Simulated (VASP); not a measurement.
# PtBr: relaxation of cell and atoms with PBE

Crystal: PtBr.

```
Pt Br
1.0
     0.00000    2.99123    2.99123
     2.99123    0.00000    2.99123
     2.99123    2.99123    0.00000
Pt Br
1 1
Direct
  0.00000 0.00000 0.00000
  0.50000 0.50000 0.50000
```

The cell was generated, and may not be a known phase.

- Program: VASP 6.6.1
- Task: relaxation of cell and atoms
- Functional: PBE
- Potentials or basis: VASP PAW PBE potentials, release 64 (Pt, Br)
- Cutoff: 500 eV
- k mesh: 6 × 6 × 6
- Occupations: gaussian, width 0.1 eV
- Spin: no spin polarisation
- Dipole correction: no
- Further INCAR settings: ALGO = Normal; EDIFF = 1e-07; IBRION = 2; EDIFFG = -0.04; NSW = 90; ISIF = 3

The relaxed volume is 20.43 Å³/atom. The relaxed cell is a = 3.866 Å, b = 3.866 Å, c = 3.866 Å, α = 60.00°, β = 60.00°, γ = 60.00°. The space group after relaxing (to 0.1 Å) is Fm-3m (No. 225). The energy gained by relaxing is 298.6 meV/atom. The ionic steps are 3. The pressure after relaxing is 0.0 GPa and the band gap on the k mesh is zero (an odd number of electrons rules out a gap without spin polarisation).

Step by step:
```tsv
step	energy change (eV)	largest force (eV/Å)	pressure (GPa)	volume (Å³)
1	0.0000	0.0000	-11.18	53.53
2	-0.5951	0.0000	1.23	40.32
3	-0.5972	0.0000	0.00	40.87
```

Final structure:
```xyz
2
Lattice="0.0000 2.7339 2.7339 2.7339 0.0000 2.7339 2.7339 2.7339 0.0000" Properties=species:S:1:pos:R:3 pbc="T T T"
Pt    0.0000    0.0000    0.0000
Br    2.7339    2.7339    2.7339
```

Levels at points of the mesh, in eV from the Fermi level:
```
           k point  band 7  band 8  band 9  band 10  band 11  band 12
(0.00, 0.00, 0.00)   -2.68   -2.68   -2.68    -0.99     9.76    10.42
(0.50, 0.00, 0.00)   -1.57    1.04    1.04     2.47     5.72     5.74
(0.50, 0.50, 0.00)   -1.51   -1.51   -1.37    -0.65     7.81     8.69
```

It took 20 s on 1 thread of Intel Xeon 8481C, on a shared host, peak memory 0.19 GiB.

Caveat: the volume moved by over 15 % at a fixed basis, so the end points are rough; spin-orbit coupling is left out, which moves the levels of the heavy elements; an odd number of electrons without spin polarisation forces a metal; a magnetic or distorted state may lie lower.
